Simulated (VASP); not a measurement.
Input of a VASP 6.6.1 run:

INCAR

```
SYSTEM = Mg3Zn2O5
PREC = Accurate ; ENCUT = 520
EDIFF = 1E-6 ; ISMEAR = 0
SIGMA = 0.1 ; LREAL = .FALSE.
LASPH = .TRUE. ; NELM = 80
ALGO = Normal ; ISIF = 2
LWAVE = .FALSE. ; LCHARG = .FALSE.
GGA = PE ; NBANDS = 41
```

The input KPOINTS:

```
Automatic mesh
0
G
  6 6 6
  0 0 0
```

The input POSCAR:

```
Mg3Zn2O5
1.0
   -1.5183504157      2.1411430376      7.5655398886
    1.5183504157     -2.1411430376      7.5655398886
    1.5183504157      2.1411430376     -7.5655398886
Mg Zn O
3 2 5
Direct
    0.4004613827      0.4004613827      0.0000000000
    0.5995386173      0.5995386173      0.0000000000
    0.0000000000      0.0000000000      0.0000000000
    0.8003863782      0.8003863782      0.0000000000
    0.1996136218      0.1996136218      0.0000000000
    0.0975215885      0.5975215885      0.5000000000
    0.3024340028      0.8024340028      0.5000000000
    0.5000000000      0.0000000000      0.5000000000
    0.6975659972      0.1975659972      0.5000000000
    0.9024784115      0.4024784115      0.5000000000
```

Potentials or basis: VASP PAW PBE potentials, release 64 (Mg, Zn, O).

Run with:

```console
$ cat potpaw_PBE.64/Mg/POTCAR potpaw_PBE.64/Zn/POTCAR potpaw_PBE.64/O/POTCAR > POTCAR
$ mpirun -np 1 vasp_std > vasp.out
```

(1) Predict the largest force.

(2) Predict the pressure.

Answers

(1) 0.072 eV/Å.

(2) 0.0 GPa.

Timing: the PBE single point behind this (10 atoms in its input) needed 9.5 min of wall time on one MPI rank of Intel Xeon Platinum 8259CL (Skylake/Cascade Lake). The host was shared with other jobs, which can slow a run.
